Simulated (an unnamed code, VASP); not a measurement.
Two plane-wave programs on WSe2

```
Se W
1.0
     3.24991    0.00000    0.00000
    -1.62496    2.81451    0.00000
     0.00000    0.00000   24.76000
Se W
2 1
Cartesian
  1.6250 0.9382 7.6546
  1.6250 0.9382 11.0103
  0.0000 1.8763 9.3320
```

Alike in both runs: task single point; functional PBEsol; dispersion D4; k mesh 12 × 12 × 1; occupations gaussian, width 0.04 eV; no spin polarisation.

|  | VASP | unnamed code |
| --- | --- | --- |
| version | VASP 6.6.1 | unnamed code |
| potentials or method | VASP PAW PBE potentials, release 64 (Se, W_sv) | scalar-relativistic, plane waves, PAW |
| plane-wave cutoff (eV) | 400 | 420 |
| valence electrons in the cell | 26 | 46 |

```csv
,VASP,unnamed code,unnamed code less VASP
gap on the k mesh at the Fermi level (eV),1.66,1.66,-0.002
least direct gap on the mesh (eV),1.77,1.77,+0.004
rms of the force components (eV/Å),0.031,0.007,-0.0244
```

VASP's potentials were made for PBE, not for PBEsol, and the unnamed code warns of the same on its side. VASP's potentials hold 26 valence electrons a cell and the unnamed code's 46, so a difference there can come from the potentials and not from the codes.

Spin-orbit coupling is off throughout.

How long it took:

|  | VASP | unnamed code |
| --- | --- | --- |
| wall time | not given | 5.4 s |
| run on | 1 core | 2 threads |
| processor | Intel Xeon 8259CL | Intel Xeon 6975P-C (Granite Rapids) |
| launch command | `mpirun -np 1 vasp_std > vasp.out` | `dft run input.yaml --threads 2 --pin off --max-ram 5120MiB --backend cpu --events-out ev --progress --plain --runs-dir out` |

Each run was timed once on a host shared with other jobs, which can slow it. A time includes anything else that the run computed. The unnamed code was a development build.
